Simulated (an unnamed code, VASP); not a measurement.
## Li2O in VASP and in the unnamed code

File INCAR:

```
SYSTEM = Li2O
  PREC = Accurate
  ENCUT = 750
  EDIFF = 1E-6
  ISMEAR = 0
  SIGMA = 0.012
  LREAL = .False.
  LASPH = .True.
  NELM = 120
  ALGO = Normal
  ISIF = 2
  LWAVE = .False.
  LCHARG = .True.
  GGA = PE
  LELF = .True.
  LVHAR = .True.
  NBANDS = 13
  GGA_COMPAT = .False.
```

The input KPOINTS:

```
Automatic mesh
0
Gamma
  10 10 10
  0 0 0
```

The input POSCAR:

```
Li2O
1.0
    0.0000000000      2.3268543819      2.3268543819
    2.3268543819      0.0000000000      2.3268543819
    2.3268543819      2.3268543819      0.0000000000
O Li
1 2
Direct
    0.0000000000      0.0000000000      0.0000000000
    0.2500000000      0.2500000000      0.2500000000
    0.7500000000      0.7500000000      0.7500000000
```

input.yaml

```yaml
crystal:
  lattice:
    - [0.0, 2.3268543819, 2.3268543819]
    - [2.3268543819, 0.0, 2.3268543819]
    - [2.3268543819, 2.3268543819, 0.0]
  atoms:
    - { symbol: O, position: [0.0, 0.0, 0.0] }
    - { symbol: Li, position: [0.25, 0.25, 0.25] }
    - { symbol: Li, position: [0.75, 0.75, 0.75] }
hamiltonian:
  xc: pbe
  pseudopotentials: { kind: paw }
kpoints:
  mp_grid: { grid: [10, 10, 10] }
scf:
  occupations: { method: gaussian, width: 0.012 }
output:
  forces: true
  stress: true
  eigenvalues: true
  write_density: true
  write_potential: true
  elf: true
  volumetric_format: npy
```

Alike in both runs: task single point; functional PBE; k mesh 10 × 10 × 10; occupations gaussian, width 0.012 eV; no spin polarisation.

|  | VASP | unnamed code |
| --- | --- | --- |
| version | VASP 6.6.1 | unnamed code |
| potentials or method | VASP PAW PBE potentials, release 64 (O, Li_sv) | unnamed-code PAW |
| plane-wave cutoff (eV) | 750 | 420 |
| valence electrons in the cell | 12 | 12 |

The unnamed code gave:

* gap on the k mesh at the Fermi level (eV): 4.95
* least direct gap on the mesh (eV): 5.11
* pressure (GPa): -1.4

Which values does VASP return?

gap on the k mesh at the Fermi level (eV): 4.94; least direct gap on the mesh (eV): 5.11; pressure (GPa): -1.7.

With one functional, cell and mesh, what is left measures potentials, basis and numerics.

Run times:

|  | VASP | unnamed code |
| --- | --- | --- |
| wall time | not given | 0.36 s |
| run on | 1 core | 2 threads |
| processor | Intel Xeon 8259CL | Intel Xeon 6975P-C (Granite Rapids) |
| launch command | `mpirun -np 1 vasp_std > vasp.out` | `dft run input.yaml --threads 2 --pin off --max-ram 5632MiB --backend cpu --events-out ev --progress --plain --runs-dir out` |

Each run was timed once on a host shared with other jobs, which can slow it. A time includes anything else that the run computed. The unnamed code was a development build. These times show the scale of the cost.
